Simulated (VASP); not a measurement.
**TaHg3S4: single point with PBE**

The system is TaHg3S4.

```
CELL_PARAMETERS angstrom
-3.74190 3.74190 3.74190
3.74190 -3.74190 3.74190
3.74190 3.74190 -3.74190
ATOMIC_POSITIONS crystal
S 0.36000 0.36000 0.36000
S 0.64000 0.00000 0.00000
S 0.00000 0.00000 0.64000
S 0.00000 0.64000 0.00000
Hg 0.00000 0.50000 0.50000
Hg 0.50000 0.00000 0.50000
Hg 0.50000 0.50000 0.00000
Ta 0.00000 0.00000 0.00000
```

```
Program                : VASP 6.6.1
Task                   : single point
Functional             : PBE
Potentials or basis    : VASP PAW PBE potentials, release 64 (S, Hg, Ta_pv)
Cutoff                 : 500 eV
k mesh                 : 7 × 7 × 7
Occupations            : gaussian, width 0.1095 eV
Spin                   : no spin polarisation
Dipole correction      : no
Further INCAR settings : ALGO = Normal; EDIFF = 1e-06; NBANDS = 46
```

```
Pressure               : -2.0 GPa
Largest force          : 0.433 eV/Å
Band gap on the k mesh : zero (an odd number of electrons rules out a gap without spin polarisation)
```

Forces in eV/Å, atoms in the order of the input:
```
S   -0.250 -0.250 -0.250
S   -0.250  0.250  0.250
S    0.250  0.250 -0.250
S    0.250 -0.250  0.250
Hg   0.000  0.000  0.000
Hg   0.000  0.000  0.000
Hg   0.000  0.000  0.000
Ta   0.000  0.000  0.000
```

Levels at points of the mesh, in eV from the Fermi level:
| k point | band 31 | band 32 | band 33 | band 34 | band 35 | band 36 | band 37 | band 38 | band 39 | band 40 |
| --- | --- | --- | --- | --- | --- | --- | --- | --- | --- | --- |
| (0.00, 0.00, 0.00) | -2.64 | -2.59 | -2.59 | -2.59 | -2.31 | -0.12 | -0.12 | 2.24 | 2.24 | 2.36 |

Wall time 2.7 min on 1 thread of Intel(R) Xeon(R) Processor (Emerald Rapids) (shared host), peak memory 0.42 GiB.

Caveat: spin-orbit coupling is left out, which moves the levels of the heavy elements; an odd number of electrons without spin polarisation forces a metal; a magnetic or distorted state may lie lower.
